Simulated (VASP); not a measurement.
# Al5Ga2N8 (a cell with a defect) in VASP: further runs, part 2 of 2

VASP 6.6.1. Earlier steps stand in the parts before.

### Step 4. Single point, PBEsol

File INCAR:

```
SYSTEM = Al5Ga2N8
PREC     = Accurate       ! precision mode
ENCUT    = 520            ! plane-wave cutoff, eV
EDIFF    = 1E-7           ! SCF threshold, eV
ISMEAR   = 0              ! smearing method
SIGMA    = 0.05           ! smearing width, eV
LREAL    = Auto         
LASPH    = .TRUE.         ! aspherical terms in the spheres
NELM     = 60             ! most SCF steps
ALGO     = Normal         ! electronic algorithm
ISIF     = 2              ! what is computed and relaxed
LWAVE    = .FALSE.        ! write WAVECAR
LCHARG   = .TRUE.         ! write CHGCAR
GGA      = PS             ! functional
LELF     = .TRUE.         ! ELF
LVHAR    = .TRUE.       
NBANDS   = 54             ! bands
```

File KPOINTS:

```
Automatic mesh
0
G
  4 4 4
  0 0 0
```

File POSCAR:

```
Al5Ga2N8
1.0
   -4.4069948372      4.4069948372      0.0000000000
    0.0000000000      4.4069948372     -4.4069948372
   -4.4069948372      0.0000000000     -4.4069948372
Al Ga N
5 2 8
Direct
    0.4841679146      0.0050577550      0.0074047057
    0.0524746474      0.4905459570      0.4657170194
    0.0071798360     -0.0016465869      0.4965763703
    0.5094376288     -0.0095679713      0.5163191889
   -0.0111866480      0.5014213952     -0.0175208964
    0.5156487774      0.4914111725      0.5098811283
   -0.0169462418      0.0196015660     -0.0104715348
    0.6350828860      0.1110593541      0.6393077605
    0.0806979616      0.6416668511      0.1172913786
    0.6780384617      0.6291545832      0.5817531208
    0.1148028347      0.1330506437      0.1245387209
    0.1354304968      0.6254877988      0.6141381145
    0.6106275590      0.1018767928      0.1503395226
    0.6257870957      0.6381159053      0.1312299019
    0.1412568027      0.1227646094      0.6109959506
```

Potentials or basis: VASP PAW PBE potentials, release 64 (Al, Ga_d, N).

Command:

```sh
$ cat potpaw_PBE.64/Al/POTCAR potpaw_PBE.64/Ga_d/POTCAR potpaw_PBE.64/N/POTCAR > POTCAR
$ mpirun -np 1 vasp_std > vasp.out
```

OUTCAR:

```text
SYSTEM = Al5Ga2N8
   PREC = Accurate
   ENCUT = 520
   EDIFF = 1E-7
   ISMEAR = 0
   LREAL = Auto
   LASPH = .TRUE.
   NELM = 60
   ISIF = 2
   GGA = PS

 ion  position               nearest neighbor table
   1  0.484  0.005  0.007-  13 1.87  14 1.87   8 1.88  11 1.88   3 3.01   4 3.03   6 3.07   5 3.09
                             7 3.10   7 3.14   5 3.15   4 3.21   3 3.22
   2  0.052  0.491  0.466-   9 1.84  12 1.88  15 1.88  10 1.91   4 2.99   6 3.04   5 3.07   7 3.12
                             3 3.12   3 3.13   5 3.19   4 3.26
   3  0.007  0.998  0.497-  11 1.90   8 1.90  12 1.90  15 1.90   1 3.01   7 3.07   5 3.07   4 3.07
                             6 3.07   2 3.12   2 3.13   4 3.17   5 3.17   1 3.22
   4  0.509  0.990  0.516-  10 1.87  13 1.87   8 1.88  15 1.88   2 2.99   1 3.03   3 3.07   6 3.11
                             6 3.12   7 3.12   7 3.13   3 3.17   1 3.21   2 3.26
   5  0.989  0.501  0.982-  14 1.86   9 1.87  11 1.88  12 1.88   7 3.00   3 3.07   2 3.07   1 3.09
                             6 3.13   6 3.13   1 3.15   3 3.17   2 3.19
   6  0.516  0.491  0.510-  10 1.92  14 1.93   8 1.94  12 1.94   2 3.04   3 3.07   1 3.07   4 3.11
                             4 3.12   5 3.13   5 3.13
   7  0.983  0.020  0.990-  13 1.91   9 1.93  15 1.93  11 1.94   5 3.00   3 3.07   1 3.10   2 3.12
                             4 3.12   4 3.13   1 3.14
   8  0.635  0.111  0.639-   4 1.88   1 1.88   3 1.90   6 1.94
   9  0.081  0.642  0.117-   2 1.84   5 1.87   7 1.93
  10  0.678  0.629  0.582-   4 1.87   2 1.91   6 1.92
  11  0.115  0.133  0.125-   5 1.88   1 1.88   3 1.90   7 1.94
  12  0.135  0.625  0.614-   2 1.88   5 1.88   3 1.90   6 1.94
  13  0.611  0.102  0.150-   1 1.87   4 1.87   7 1.91
  14  0.626  0.638  0.131-   5 1.86   1 1.87   6 1.93
  15  0.141  0.123  0.611-   4 1.88   2 1.88   3 1.90   7 1.93

  LATTYP: Found a face centered cubic cell.
 ALAT       =     8.8139896744

  Lattice vectors:

 A1 = (  -4.4069948372,   4.4069948372,   0.0000000000)
 A2 = (   0.0000000000,   4.4069948372,  -4.4069948372)
 A3 = (  -4.4069948372,   0.0000000000,  -4.4069948372)

Analysis of symmetry for initial positions (statically):
[... 192 lines left out ...]
 Free energy of the ion-electron system (eV)
  ---------------------------------------------------
  ext. energy  EPLUGINS =         0.00000000
  ---------------------------------------------------
  free energy    TOTEN  =      -106.31105339 eV

  energy without entropy =     -106.30163717  energy(sigma->0) =     -106.30634528

 E-fermi :   5.0231     XC(G=0): -10.9235

 val. band max:        5.0221168462   @ k =   0.2500   0.2500  -0.2500
 cond. band min:       5.0306954920   @ k =   0.2500   0.5000   0.0000
 fundamental gap:      0.0085786458
 Fermi energy:         5.0231243077

 k-point     1 :       0.0000    0.0000    0.0000
  band No.  band energies     occupation
      1     -10.6463      2.00000
      2      -9.3675      2.00000
      3      -9.3552      2.00000
      4      -9.2297      2.00000
      5      -9.0401      2.00000
      6      -8.9868      2.00000
[... 1309 lines left out ...]
     51      12.8035      0.00000
     52      13.2598      0.00000

 [... further k-points ...]

 [bands above 52 left out]

------------------------ aborting loop because EDIFF is reached ----------------------------------------

  FORCE on cell =-STRESS in cart. coord.  units (eV):
  Direction    XX          YY          ZZ          XY          YZ          ZX
  --------------------------------------------------------------------------------------
  -------------------------------------------------------------------------------------
  Total        1.3685747      1.1825186      1.4026488      0.2222907     -0.0850292      0.1017755
  in kB       12.8091843     11.0677905     13.1281013      2.0805310     -0.7958318      0.9525686
  external PRESSURE =      12.3350254 kB  Pullay stress =       0.0000000 kB

 VOLUME and BASIS-vectors are now :
 -----------------------------------------------------------------------------
  energy-cutoff  :      520.00
  volume of cell :      171.18
      direct lattice vectors                 reciprocal lattice vectors
    -4.406994837  4.406994837  0.000000000    -0.113455999  0.113455999  0.113455999
     0.000000000  4.406994837 -4.406994837     0.113455999  0.113455999 -0.113455999
    -4.406994837  0.000000000 -4.406994837    -0.113455999 -0.113455999 -0.113455999

 POSITION                                       TOTAL-FORCE (eV/Angst)
 -----------------------------------------------------------------------------------
     -2.16636      2.15602     -0.05492         0.049601      0.103081      0.111092
     -2.28367      2.39309     -4.21425         0.058054     -0.678957     -0.642744
     -2.22005      4.43138     -6.58815         0.013929     -0.022757     -0.021612
     -4.52050      6.60992     -6.64024         0.145356      0.058945      0.029627
     -8.68748      6.56746     -6.53954        -0.214809      0.077830     -0.009454
     -4.51950      4.43811     -4.41269         0.149478      0.067919      0.078861
     -8.69316      4.41870     -4.44723        -0.197833     -0.066536      0.085136
     -5.61623      3.28824     -3.30686         0.152214      0.088987      0.049159
     -0.87254      3.18346     -3.34472        -0.143162      0.006636      0.007608
     -5.55190      5.76079     -5.33646         0.175162      0.082058      0.081612
     -1.05478      1.09229     -1.13519        -0.064490      0.016911      0.042348
     -3.30335      3.35336     -5.46302        -0.021735      0.006302     -0.036595
     -3.35358      3.14000     -1.11152        -0.033460      0.059711      0.202421
     -3.33617      5.57001     -3.39050        -0.078756      0.255284      0.062810
     -3.31517      1.16354     -3.23368         0.010451     -0.055416     -0.040268
 -----------------------------------------------------------------------------------
    total drift:                                0.002760      0.001791     -0.001280

  FREE ENERGIE OF THE ION-ELECTRON SYSTEM (eV)
  ---------------------------------------------------
  free  energy   TOTEN  =      -106.3110533852 eV

  energy  without entropy=     -106.3016371692  energy(sigma->0) =     -106.30634528
```

OSZICAR:

```text
N       E                     dE             d eps       ncg     rms          rms(c)
DAV:   1     0.823562911185E+03    0.82356E+03   -0.34610E+04  4470   0.186E+03
DAV:   2     0.388715516386E+02   -0.78469E+03   -0.72389E+03  4512   0.567E+02
DAV:   3    -0.108409751017E+03   -0.14728E+03   -0.14162E+03  4394   0.181E+02
[... 13 lines left out ...]
DAV:  17    -0.106311056886E+03   -0.77798E-05   -0.76899E-05  4996   0.616E-02    0.193E-02
DAV:  18    -0.106311053613E+03    0.32734E-05   -0.11580E-05  5728   0.337E-02    0.849E-03
DAV:  19    -0.106311053606E+03    0.65138E-08   -0.56957E-06  5388   0.158E-02    0.525E-03
DAV:  20    -0.106311053470E+03    0.13636E-06   -0.65495E-07  4492   0.103E-02    0.370E-03
DAV:  21    -0.106311053385E+03    0.84669E-07   -0.20096E-07  2728   0.235E-03
   1 F= -.10631105E+03 E0= -.10630635E+03  d E =-.941622E-02
```

It took 24 min on 1 thread of Intel Xeon 6975P-C (Granite Rapids), shared host; peak memory 0.43 GiB.

Results:

```yaml
Free_energy: -106.3111 eV
Pressure: 1.2 GPa
Largest_force: 0.937 eV/Å
Band_gap_on_the_k_mesh: zero (an odd number of electrons rules out a gap without spin polarisation)
```

Forces in eV/Å, atoms in the order of the input:
```
Al   0.050  0.103  0.111
Al   0.058 -0.679 -0.643
Al   0.014 -0.023 -0.022
Al   0.145  0.059  0.030
Al  -0.215  0.078 -0.009
Ga   0.149  0.068  0.079
Ga  -0.198 -0.067  0.085
N    0.152  0.089  0.049
N   -0.143  0.007  0.008
N    0.175  0.082  0.082
N   -0.064  0.017  0.042
N   -0.022  0.006 -0.037
N   -0.033  0.060  0.202
N   -0.079  0.255  0.063
N    0.010 -0.055 -0.040
```

Stress tensor (GPa, compression positive):
```
 1.28  0.21  0.10
 0.21  1.11 -0.08
 0.10 -0.08  1.31
```

Caveat: the PAW data sets were made with another functional, which shifts forces and pressure a little; an odd number of electrons without spin polarisation forces a metal; a magnetic or distorted state may lie lower.

### Step 5. Summary

| cell | gap on the mesh (eV) | pressure (GPa) | largest force (eV/Å) |
| --- | --- | --- | --- |
| as given, atomic positions A | none | -3.3 | 1.79 |
| as given, atomic positions B | none | -1.1 | 2.32 |
| as given, atomic positions C | none | 1.2 | 0.94 |

Alike in all rows: task single point; level PBEsol; potentials or basis VASP PAW PBE potentials, release 64 (Al, Ga_d, N); no spin polarisation; k mesh 4 × 4 × 4; cutoff (eV) 520; smearing gaussian 0.05 eV.

Caveats: the PAW data sets were made with another functional, which shifts forces and pressure a little; an odd number of electrons without spin polarisation forces a metal; a magnetic or distorted state may lie lower.

Total energies depend on the potentials used, so only differences within one code and one set of settings carry meaning.
